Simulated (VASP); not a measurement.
## GaSi2S2: single point with PBE

The system is GaSi2S2.

```
Ga Si S
1.0
     2.31821   -4.47760    0.00000
     2.31821    4.47760    0.00000
     0.00000    0.00000    7.17900
Ga Si S
1 2 2
Cartesian
  2.3182 0.0000 3.5895
  2.3182 0.0000 6.0878
  2.3182 0.0000 1.0912
  1.1591 2.2388 3.5895
  1.1591 -2.2388 3.5895
```

The cell was generated, and may not be a known phase.

- Program: VASP 6.6.1
- Task: single point
- Functional: PBE
- Potentials or basis: VASP PAW PBE potentials, release 64 (Ga_d, Si, S)
- Cutoff: 500 eV
- k mesh: 5 × 5 × 3
- Occupations: gaussian, width 0.2 eV
- Spin: no spin polarisation

```json
{"Pressure": "0.0 GPa", "Largest force": "0.028 eV/Å", "Band gap on the k mesh": "zero (an odd number of electrons rules out a gap without spin polarisation)"}
```

Forces in eV/Å, atoms in the order of the input:
```
Ga   0.000  0.000  0.000
Si   0.000  0.000 -0.028
Si   0.000  0.000  0.028
S    0.000  0.000  0.000
S    0.000  0.000  0.000
```

Stress tensor (GPa, compression positive):
```
-0.08  0.00  0.00
 0.00  0.01  0.00
 0.00  0.00  0.05
```

Levels at points of the mesh, in eV from the Fermi level:
| k point | band 13 | band 14 | band 15 | band 16 | band 17 | band 18 | band 19 | band 20 | band 21 | band 22 |
| --- | --- | --- | --- | --- | --- | --- | --- | --- | --- | --- |
| (0.00, 0.00, 0.00) | -2.62 | -2.54 | -0.05 | 0.21 | 0.51 | 1.45 | 2.10 | 2.71 | 3.11 | 3.89 |

It took 110 s on 1 thread of Intel(R) Xeon(R) Processor (Emerald Rapids), with other jobs on the host, peak memory 0.3 GiB.

Caveat: an odd number of electrons without spin polarisation forces a metal; a magnetic or distorted state may lie lower.
